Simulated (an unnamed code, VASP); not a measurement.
## One calculation of Hf3Cu, two programs

```
CELL_PARAMETERS angstrom
4.91807 0.00000 0.00000
0.00000 4.91807 0.00000
0.00000 0.00000 4.91807
ATOMIC_POSITIONS crystal
Hf 0.50000 0.00000 0.00000
Hf 0.00000 0.50000 0.00000
Hf 0.00000 0.00000 0.50000
Cu 0.00000 0.00000 0.00000
```

Alike in both runs: functional PBE; k mesh 5 × 5 × 5; occupations gaussian, width 0.2 eV; no spin polarisation.

The unnamed code relaxed the structure, and its values are those at the end. VASP's run is a single point on that final structure, the one shown.

```csv
,VASP,unnamed code
version,VASP 6.6.1,unnamed code
potentials or method,"VASP PAW PBE potentials, release 64 (Hf_pv, Cu)","scalar-relativistic, plane waves, PAW"
plane-wave cutoff (eV),600,420
valence electrons in the cell,41,97
```

|  | VASP | unnamed code | unnamed code less VASP |
| --- | --- | --- | --- |
| gap on the k mesh at the Fermi level (eV) | none | none | - |
| pressure (GPa) | -0.3 | 0.2 | +0.42 |

A gap of «none» marks a metal or a gap that the smearing closes. VASP's potentials hold 41 valence electrons a cell and the unnamed code's 97, so a difference there can come from the potentials and not from the codes.

Neither program's run includes spin-orbit coupling.

How long it took:

|  | unnamed code | VASP |
| --- | --- | --- |
| wall time | 26 s | not given |
| run on | 1 thread | 1 core |
| processor | Intel Xeon Platinum 8375C (Ice Lake) | Intel Xeon 8481C |
| launch command | `dft run input.yaml --threads 1 --pin off --max-ram 2560MiB --backend cpu --events-out ev --progress --plain --runs-dir out` | `mpirun -np 1 vasp_std > vasp.out` |

Each time is that of a single run on a shared host, so it is rough. The unnamed code's time covers its whole relaxation, of 7 steps. The unnamed code was a development build.
